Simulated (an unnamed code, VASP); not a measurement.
# One calculation of Ti3H2, two programs

```
Ti H
1.0
     2.92869    0.00000    0.00000
    -1.46434    2.53632    0.00000
     0.00000    0.00000    7.22931
Ti H
3 2
Direct
  0.00000 0.00000 0.00000
  0.33333 0.66667 0.66090
  0.66667 0.33333 0.33910
  0.33333 0.66667 0.16497
  0.66667 0.33333 0.83503
```

Alike in both runs: functional r2SCAN; k mesh 6 × 6 × 4; occupations gaussian, width 0.1 eV; no spin polarisation.

The unnamed code relaxed the structure, and its values are those at the end. VASP's run is a single point on that final structure, the one shown.

|  | VASP | unnamed code |
| --- | --- | --- |
| version | VASP 6.6.1 | unnamed code |
| potentials or method | VASP PAW PBE potentials, release 64 (Ti_sv, H) | scalar-relativistic, plane waves, PAW |
| plane-wave cutoff (eV) | 520 | 500 |
| valence electrons in the cell | 38 | 38 |

```tsv
	VASP	unnamed code	unnamed code less VASP
gap on the k mesh at the Fermi level (eV)	none	none	-
pressure (GPa)	0.6	0.1	-0.52
rms of the force components (eV/Å)	0.006	0.001	-0.0050
```

VASP's potentials were made for PBE, not for r2SCAN. A gap of «none» marks a metal or a gap that the smearing closes. With one functional, cell and mesh, what is left measures potentials, basis and numerics.

The k mesh is coarse, so the values compare programs but aren't converged.

Time and hardware:

|  | unnamed code | VASP |
| --- | --- | --- |
| wall time | 97 s | not given |
| run on | 1 thread | 1 core |
| processor | Arm Neoverse V2 | AMD EPYC 9R45 (Zen 5) |
| launch command | `dft run input.yaml --threads 1 --pin off --max-ram 2560MiB --backend cpu --events-out ev --progress --plain --runs-dir out` | `mpirun -np 1 vasp_std > vasp.out` |

Each run was timed once on a shared host, so it is rough. The unnamed code's time covers its whole relaxation, of 16 steps. The unnamed code was a development build.
